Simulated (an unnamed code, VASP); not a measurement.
One calculation of GaSb, two programs

INCAR

```
SYSTEM = GaSb
PREC = Accurate ; ENCUT = 520
EDIFF = 1E-7 ; ISMEAR = 0
SIGMA = 0.15 ; LREAL = .FALSE.
LASPH = .TRUE. ; NELM = 60
ALGO = Normal ; ISIF = 2
LWAVE = .FALSE. ; LCHARG = .FALSE.
GGA = PE ; NBANDS = 16
```

File KPOINTS:

```
regular mesh
0
G
  18 18 18
  0 0 0
```

File POSCAR:

```
GaSb
1.0
   -1.4363360285      2.5145436738      2.7938137433
    1.4363360285     -2.5145436738      2.7938137433
    1.4363360285      2.5145436738     -2.7938137433
Ga Sb
1 1
Direct
    0.0000000000      0.0000000000      0.0000000000
    0.5000000000      0.5000000000      0.0000000000
```

Input for the unnamed code:

```yaml
crystal:
  lattice:
    - [-1.4363360285, 2.5145436738, 2.7938137433]
    - [1.4363360285, -2.5145436738, 2.7938137433]
    - [1.4363360285, 2.5145436738, -2.7938137433]
  atoms:
    - { symbol: Ga, position: [0.0, 0.0, 0.0] }
    - { symbol: Sb, position: [0.5, 0.5, 0.0] }
basis:
  ecutwfc: 420
kpoints:
  mp_grid: { grid: [18, 18, 18] }
hamiltonian:
  xc: pbe
  pseudopotentials: { kind: paw, paw: { folder: soft_1 } }
scf:
  occupations: { method: gaussian, width: 0.15 }
output:
  forces: true
  stress: true
  eigenvalues: true
```

Change from the starting cell: volume 20.181 Å^3 an atom, stretch along a over the lengths across it, relative to the relaxed cell 0.9230.

Alike in both runs: task single point; functional PBE; k mesh 18 × 18 × 18; occupations gaussian, width 0.15 eV; no spin polarisation.

|  | VASP | unnamed code |
| --- | --- | --- |
| version | VASP 6.6.1 | unnamed code |
| potentials or method | VASP PAW PBE potentials, release 64 (Ga_d, Sb) | scalar-relativistic, plane waves, PAW |
| plane-wave cutoff (eV) | 520 | 420 |
| valence electrons in the cell | 18 | 28 |

```tsv
	VASP	unnamed code	unnamed code less VASP
gap on the k mesh at the Fermi level (eV)	none	none	-
pressure (GPa)	14.6	14.5	-0.14
traceless stress, the component that is largest in VASP (GPa)	-6.18	-6.15	+0.027
```

A gap of «none» marks a metal or a gap that the smearing closes. VASP's potentials hold 18 valence electrons a cell and the unnamed code's 28, so a difference there can come from the potentials and not from the codes.

Neither program's run includes spin-orbit coupling.

Time and hardware:

|  | unnamed code | VASP |
| --- | --- | --- |
| wall time | 13 s | not given |
| run on | 2 threads | 1 core |
| processor | Intel Xeon Platinum 8488C (Sapphire Rapids) | AMD EPYC 9R45 (Zen 5) |
| launch command | `dft run input.yaml --threads 2 --pin off --max-ram 4096MiB --backend cpu --events-out ev --progress --plain --runs-dir out` | `mpirun -np 1 vasp_std > vasp.out` |

Each time is that of a single run on a shared host, so it is rough. A time includes anything else that the run computed. The unnamed code was a development build. These times show the scale of the cost.
